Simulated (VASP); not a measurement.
# MnS (P6_3mc) in VASP: single point with PBE+U

Aim: the single point of MnS with PBE+U.

Everything below comes from runs of VASP 6.6.1. Logs are shortened: lines on timing, memory, paths and dates and some standing lists are left out, and cuts for length are marked.

## Step 1: The cell of the first run

It takes space group P6_3mc (No. 186, hexagonal). Conventional cell: a = 3.976 Å, b = 3.976 Å, c = 6.432 Å, α = 90.00°, β = 90.00°, γ = 120.00°. Mn (site symmetry 3m) has 4 S at 2.41 to 2.48 Å within 3.2 Å. S (site symmetry 3m) has 4 Mn at 2.41 to 2.48 Å within 3.2 Å.

## Step 2: Single point, PBE+U

INCAR reads:

```
PREC = Accurate
ENCUT = 600
EDIFF = 1E-6
ISMEAR = 0
SIGMA = 0.05
LREAL = False
LASPH = True
NELM = 200
ALGO = Normal
ISIF = 2
LWAVE = False
LCHARG = False
LMAXMIX = 4
LDAU = True
LDAUTYPE = 2
LDAUL = 2 -1
LDAUU = 5 0
LDAUJ = 0 0
LDAUPRINT = 1
GGA = PE
NBANDS = 29
GGA_COMPAT = False
```

KPOINTS reads:

```
Automatic mesh
0
Gamma
  6 6 3
```

POSCAR reads:

```
MnS
1.0
    3.9760016100      0.0000000000      0.0000000000
   -1.9880008000      3.4433184000      0.0000000000
    0.0000000000      0.0000000000      6.4320005000
Mn S
2 2
Direct
    0.3333333333      0.6666666667      0.0000000000
    0.6666666667      0.3333333333      0.5000000000
    0.3333333333      0.6666666667      0.3850000000
    0.6666666667      0.3333333333      0.8850000000
```

Potentials or basis: VASP PAW PBE potentials, release 64 (Mn_sv, S).

Command:

```
$ cat potpaw_PBE.64/Mn_sv/POTCAR potpaw_PBE.64/S/POTCAR > POTCAR
$ mpirun -np 1 vasp_std > vasp.out
```

OUTCAR:

```text
PREC = Accurate
   ENCUT = 600
   EDIFF = 1E-6
   ISMEAR = 0
   LREAL = False
   LASPH = True
   NELM = 200
   ISIF = 2
   GGA = PE

 ion  position               nearest neighbor table
   1  0.333  0.667  0.000-   4 2.41   4 2.41   4 2.41   3 2.48
   2  0.667  0.333  0.500-   3 2.41   3 2.41   3 2.41   4 2.48
   3  0.333  0.667  0.385-   2 2.41   2 2.41   2 2.41   1 2.48
   4  0.667  0.333  0.885-   1 2.41   1 2.41   1 2.41   2 2.48

  LATTYP: Found a hexagonal cell.
 ALAT       =     3.9760016100
 C/A-ratio  =     1.6177057081

  Lattice vectors:

 A1 = (   3.9760016100,   0.0000000000,   0.0000000000)
 A2 = (  -1.9880008000,   3.4433184000,   0.0000000000)
 A3 = (   0.0000000000,   0.0000000000,   6.4320005000)

Analysis of symmetry for initial positions (statically):
=====================================================================
 Subroutine PRICEL returns:
 Original cell was already a primitive cell.

 Routine SETGRP: Setting up the symmetry group for a
 hexagonal supercell.

 Subroutine GETGRP returns: Found 12 space group operations
 (whereof  6 operations were pure point group operations)
 out of a pool of 24 trial point group operations.

The static configuration has the point symmetry C_3v.
 The point group associated with its full space group is C_6v.

Analysis of symmetry for dynamics (positions and initial velocities):
=====================================================================
 Subroutine PRICEL returns:
 Original cell was already a primitive cell.

 Routine SETGRP: Setting up the symmetry group for a
 hexagonal supercell.

 Subroutine GETGRP returns: Found 12 space group operations
 (whereof  6 operations were pure point group operations)
 out of a pool of 24 trial point group operations.

The dynamic configuration has the point symmetry C_3v.
 The point group associated with its full space group is C_6v.

 Subroutine INISYM returns: Found 12 space group operations
 (whereof  6 operations are pure point group operations),
 and found     1 'primitive' translations

----------------------------------------------------------------------------------------

                                     Primitive cell

  volume of cell :      88.0582

  direct lattice vectors                    reciprocal lattice vectors
     3.976001610  0.000000000  0.000000000     0.251508952  0.145208761  0.000000000
    -1.988000800  3.443318400  0.000000000     0.000000000  0.290417523  0.000000000
     0.000000000  0.000000000  6.432000500     0.000000000  0.000000000  0.155472625

  length of vectors
     3.976001610  3.976001608  6.432000500     0.290417523  0.290417523  0.155472625

  position of ions in fractional coordinates (direct lattice)
     0.333333333  0.666666667  0.000000000
     0.666666667  0.333333333  0.500000000
     0.333333333  0.666666667  0.385000000
     0.666666667  0.333333333  0.885000000

  ion indices of the primitive-cell ions
   primitive index   ion index
                 1           1
                 2           2
                 3           3
                 4           4

----------------------------------------------------------------------------------------

 KPOINTS: Automatic mesh

Automatic generation of k-mesh.
 Grid dimensions read from file:
 generate k-points for:    6    6    3

[... 84 lines left out ...]
   IVDW    =     0    specifies the selected vdW correction
   LEPSILON=     F    determine dielectric tensor
   LRPA    =     F    only Hartree local field effects (RPA)
 non-spin polarized calculation
 Gauss-broadening in eV      SIGMA  =   0.05
  energy-cutoff  :      600.00
  volume of cell :       88.06
 maximum number of plane-waves:      2958
 NGX is ok and might be reduce to    32
   NGX = 15   NGY = 15   NGZ = 25

atom =   1  type =  1  l = 2

 onsite density matrix

spin component  1

  0.4051  0.0000 -0.0000 -0.2475 -0.0000
  0.0000  0.7393 -0.0000  0.0000 -0.2475
 -0.0000 -0.0000  0.0901  0.0000  0.0000
 -0.2475  0.0000  0.0000  0.7393 -0.0000
 -0.0000 -0.2475  0.0000 -0.0000  0.4051

spin component  2

  0.4051  0.0000 -0.0000 -0.2475 -0.0000
  0.0000  0.7393 -0.0000  0.0000 -0.2475
 -0.0000 -0.0000  0.0901  0.0000  0.0000
 -0.2475  0.0000  0.0000  0.7393 -0.0000
 -0.0000 -0.2475  0.0000 -0.0000  0.4051

 occupancies and eigenvectors

  o =  0.0901  v = -0.0000  0.0000 -1.0000 -0.0000  0.0000  0.0000  0.0000  0.0000  0.0000  0.0000      0.0000  0.0000  0.0000  0.0000  0.0000  0.0000  0.0000  0.0000  0.0000  0.0000
  o =  0.0901  v =  0.0000  0.0000  0.0000  0.0000  0.0000 -0.0000  0.0000 -1.0000 -0.0000  0.0000      0.0000  0.0000  0.0000  0.0000  0.0000  0.0000  0.0000  0.0000  0.0000  0.0000
  o =  0.2735  v =  0.6399 -0.3234 -0.0000  0.3401 -0.6085  0.0000  0.0000  0.0000  0.0000  0.0000      0.0000  0.0000  0.0000  0.0000  0.0000  0.0000  0.0000  0.0000  0.0000  0.0000
  o =  0.2735  v =  0.0000  0.0000  0.0000  0.0000  0.0000  0.6399 -0.3234 -0.0000  0.3401 -0.6085      0.0000  0.0000  0.0000  0.0000  0.0000  0.0000  0.0000  0.0000  0.0000  0.0000
  o =  0.2735  v = -0.6085 -0.3401  0.0000 -0.3234 -0.6399  0.0000  0.0000  0.0000  0.0000  0.0000      0.0000  0.0000  0.0000  0.0000  0.0000  0.0000  0.0000  0.0000  0.0000  0.0000
  o =  0.2735  v =  0.0000  0.0000  0.0000  0.0000  0.0000 -0.6085 -0.3401  0.0000 -0.3234 -0.6399      0.0000  0.0000  0.0000  0.0000  0.0000  0.0000  0.0000  0.0000  0.0000  0.0000
  o =  0.8708  v =  0.0000  0.0000  0.0000  0.0000  0.0000 -0.3401 -0.6085  0.0000  0.6399  0.3234      0.0000  0.0000  0.0000  0.0000  0.0000  0.0000  0.0000  0.0000  0.0000  0.0000
  o =  0.8708  v = -0.3401 -0.6085  0.0000  0.6399  0.3234  0.0000  0.0000  0.0000  0.0000  0.0000      0.0000  0.0000  0.0000  0.0000  0.0000  0.0000  0.0000  0.0000  0.0000  0.0000
  o =  0.8708  v =  0.3234 -0.6399 -0.0000 -0.6085  0.3401  0.0000  0.0000  0.0000  0.0000  0.0000      0.0000  0.0000  0.0000  0.0000  0.0000  0.0000  0.0000  0.0000  0.0000  0.0000
  o =  0.8708  v =  0.0000  0.0000  0.0000  0.0000  0.0000  0.3234 -0.6399 -0.0000 -0.6085  0.3401      0.0000  0.0000  0.0000  0.0000  0.0000  0.0000  0.0000  0.0000  0.0000  0.0000

atom =   2  type =  1  l = 2

 onsite density matrix

spin component  1

  0.4051 -0.0000 -0.0000  0.2475 -0.0000
 -0.0000  0.7393  0.0000  0.0000  0.2475
 -0.0000  0.0000  0.0901 -0.0000  0.0000
  0.2475  0.0000 -0.0000  0.7393  0.0000
 -0.0000  0.2475  0.0000  0.0000  0.4051

spin component  2

  0.4051 -0.0000 -0.0000  0.2475 -0.0000
 -0.0000  0.7393  0.0000  0.0000  0.2475
 -0.0000  0.0000  0.0901 -0.0000  0.0000
  0.2475  0.0000 -0.0000  0.7393  0.0000
 -0.0000  0.2475  0.0000  0.0000  0.4051

 occupancies and eigenvectors

  o =  0.0901  v = -0.0000 -0.0000 -1.0000  0.0000  0.0000  0.0000  0.0000  0.0000  0.0000  0.0000      0.0000  0.0000  0.0000  0.0000  0.0000  0.0000  0.0000  0.0000  0.0000  0.0000
  o =  0.0901  v =  0.0000  0.0000  0.0000  0.0000  0.0000 -0.0000 -0.0000 -1.0000  0.0000  0.0000      0.0000  0.0000  0.0000  0.0000  0.0000  0.0000  0.0000  0.0000  0.0000  0.0000
  o =  0.2735  v =  0.6399  0.3234 -0.0000 -0.3401 -0.6085  0.0000  0.0000  0.0000  0.0000  0.0000      0.0000  0.0000  0.0000  0.0000  0.0000  0.0000  0.0000  0.0000  0.0000  0.0000
  o =  0.2735  v =  0.0000  0.0000  0.0000  0.0000  0.0000  0.6399  0.3234 -0.0000 -0.3401 -0.6085      0.0000  0.0000  0.0000  0.0000  0.0000  0.0000  0.0000  0.0000  0.0000  0.0000
  o =  0.2735  v = -0.6085  0.3401  0.0000  0.3234 -0.6399  0.0000  0.0000  0.0000  0.0000  0.0000      0.0000  0.0000  0.0000  0.0000  0.0000  0.0000  0.0000  0.0000  0.0000  0.0000
  o =  0.2735  v =  0.0000  0.0000  0.0000  0.0000  0.0000 -0.6085  0.3401  0.0000  0.3234 -0.6399      0.0000  0.0000  0.0000  0.0000  0.0000  0.0000  0.0000  0.0000  0.0000  0.0000
  o =  0.8708  v =  0.0000  0.0000  0.0000  0.0000  0.0000 -0.3401  0.6085  0.0000 -0.6399  0.3234      0.0000  0.0000  0.0000  0.0000  0.0000  0.0000  0.0000  0.0000  0.0000  0.0000
  o =  0.8708  v = -0.3401  0.6085  0.0000 -0.6399  0.3234  0.0000  0.0000  0.0000  0.0000  0.0000      0.0000  0.0000  0.0000  0.0000  0.0000  0.0000  0.0000  0.0000  0.0000  0.0000
  o =  0.8708  v =  0.3234  0.6399 -0.0000  0.6085  0.3401  0.0000  0.0000  0.0000  0.0000  0.0000      0.0000  0.0000  0.0000  0.0000  0.0000  0.0000  0.0000  0.0000  0.0000  0.0000
  o =  0.8708  v =  0.0000  0.0000  0.0000  0.0000  0.0000  0.3234  0.6399 -0.0000  0.6085  0.3401      0.0000  0.0000  0.0000  0.0000  0.0000  0.0000  0.0000  0.0000  0.0000  0.0000

 number of electron      42.0000005 magnetization

 Free energy of the ion-electron system (eV)
  ---------------------------------------------------
  ext. energy  EPLUGINS =         0.00000000
  ---------------------------------------------------
  free energy    TOTEN  =       -16.03726444 eV

  energy without entropy =      -16.03612166  energy(sigma->0) =      -16.03669305

 E-fermi :   5.1510     XC(G=0):  -9.3810

 val. band max:        5.1061738657   @ k =   0.5000   0.0000   0.0000
 cond. band min:       5.2198215175   @ k =   0.3333   0.0000   0.3333
 fundamental gap:      0.1136476518
 Fermi energy:         5.1510304078

 k-point     1 :       0.0000    0.0000    0.0000
  band No.  band energies     occupation
      1     -74.4546      2.00000
      2     -74.4545      2.00000
      3     -43.2337      2.00000
      4     -43.2337      2.00000
      5     -43.2331      2.00000
      6     -43.2331      2.00000
[... 437 lines left out ...]
     28      10.4444      0.00000
     29      10.4444      0.00000

------------------------ aborting loop because EDIFF is reached ----------------------------------------

  FORCE on cell =-STRESS in cart. coord.  units (eV):
  Direction    XX          YY          ZZ          XY          YZ          ZX
  --------------------------------------------------------------------------------------
  -------------------------------------------------------------------------------------
  Total       -7.9015306     -7.9015306     -5.8473122     -0.0000000      0.0000000      0.0000000
  in kB     -143.7646138   -143.7646138   -106.3890812     -0.0000002      0.0000000      0.0000000
  external PRESSURE =    -131.3061029 kB  Pullay stress =       0.0000000 kB

 VOLUME and BASIS-vectors are now :
 -----------------------------------------------------------------------------
  energy-cutoff  :      600.00
  volume of cell :       88.06
      direct lattice vectors                 reciprocal lattice vectors
     3.976001610  0.000000000  0.000000000     0.251508952  0.145208761  0.000000000
    -1.988000800  3.443318400  0.000000000     0.000000000  0.290417523  0.000000000
     0.000000000  0.000000000  6.432000500     0.000000000  0.000000000  0.155472625

 POSITION                                       TOTAL-FORCE (eV/Angst)
 -----------------------------------------------------------------------------------
      0.00000      2.29555      0.00000         0.000000     -0.000000     -0.271698
      1.98800      1.14777      3.21600        -0.000000      0.000000     -0.271698
      0.00000      2.29555      2.47632         0.000000      0.000000      0.271698
      1.98800      1.14777      5.69232         0.000000      0.000000      0.271698
 -----------------------------------------------------------------------------------
    total drift:                               -0.000001      0.000000      0.002726

  FREE ENERGIE OF THE ION-ELECTRON SYSTEM (eV)
  ---------------------------------------------------
  free  energy   TOTEN  =       -16.0372644419 eV

  energy  without entropy=      -16.0361216567  energy(sigma->0) =      -16.03669305
```

Run time: 34 s. Hardware: 1 thread of Intel Xeon 6975P-C (Granite Rapids), shared host; peak memory 0.23 GiB.

Results:

```
Free energy            : -16.0373 eV
Pressure               : -13.1 GPa
Largest force          : 0.272 eV/Å
Band gap on the k mesh : zero (bands 21 and 22 overlap by 1.68 eV)
```

Forces on the atoms (eV/Å):
```
Mn   0.000  0.000 -0.272
Mn   0.000  0.000 -0.272
S    0.000  0.000  0.272
S    0.000  0.000  0.272
```

Stress tensor (GPa, compression positive):
```
-14.38   0.00   0.00
  0.00 -14.38   0.00
  0.00   0.00 -10.64
```

Levels at points of the mesh, in eV from the Fermi level:
| k point | band 18 | band 19 | band 20 | band 21 | band 22 | band 23 |
| --- | --- | --- | --- | --- | --- | --- |
| (0.00, 0.00, 0.00) | -2.72 | -2.29 | -2.29 | 0.90 | 1.35 | 1.35 |
| (0.50, 0.00, 0.00) | -2.24 | -2.06 | -1.80 | -0.22 | -0.04 | 0.39 |

Eigenvalues of the final occupation matrices:
```
    site  spin  trace               eigenvalues
site 1 d     1   2.38  0.09 0.27 0.27 0.87 0.87
site 1 d     2   2.38  0.09 0.27 0.27 0.87 0.87
site 2 d     1   2.38  0.09 0.27 0.27 0.87 0.87
site 2 d     2   2.38  0.09 0.27 0.27 0.87 0.87
```

Caveat: the cell stands under tension; the run has no spin polarisation; U without spin polarisation on a metal has little footing. Spin polarisation is off, so any magnetic state and its effect on volume and gap are missing.
